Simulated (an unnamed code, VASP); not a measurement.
Two plane-wave programs on HgTe

```
CELL_PARAMETERS angstrom
0.00000 3.41868 3.33728
3.41868 0.00000 3.33728
3.41868 3.41868 0.00000
ATOMIC_POSITIONS crystal
Hg 0.00000 0.00000 0.00000
Te 0.75000 0.75000 0.75000
```

Change from the starting cell: strain +0.050 along x and y, +0.025 along z, atoms carried along.

Alike in both runs: task single point; functional PBEsol; k mesh 16 × 16 × 16; occupations gaussian, width 0.15 eV; no spin polarisation.

```csv
,VASP,unnamed code
version,VASP 6.6.1,unnamed code
potentials or method,"VASP PAW PBE potentials, release 64 (Hg, Te)","scalar-relativistic, plane waves, PAW"
plane-wave cutoff (eV),520,420
valence electrons in the cell,18,36
```

```csv
,VASP,unnamed code,unnamed code less VASP
gap on the k mesh at the Fermi level (eV),none,none,-
pressure (GPa),-3.7,-3.8,-0.06
"traceless stress, the component that is largest in VASP (GPa)",0.28,0.28,+0.001
```

VASP's potentials were made for PBE, not for PBEsol. A gap of «none» marks a metal or a gap that the smearing closes. With one functional, cell and mesh, what is left measures potentials, basis and numerics. VASP's potentials hold 18 valence electrons a cell and the unnamed code's 36, so a difference there can come from the potentials and not from the codes.

Neither program's run includes spin-orbit coupling.

How long it took:

|  | VASP | unnamed code |
| --- | --- | --- |
| wall time | not given | 30 s |
| run on | 1 core | 2 threads |
| processor | virtual AMD Turin | Intel Xeon at 2.7 GHz |
| launch command | `mpirun -np 1 vasp_std > vasp.out` | `dft run input.yaml --threads 2 --pin off --max-ram 5120MiB --backend cpu --events-out ev --progress --plain --runs-dir out` |

Each time is that of a single run on a host shared with other jobs, which can slow it. A run may also have computed things that aren't shown. The unnamed code was a development build.
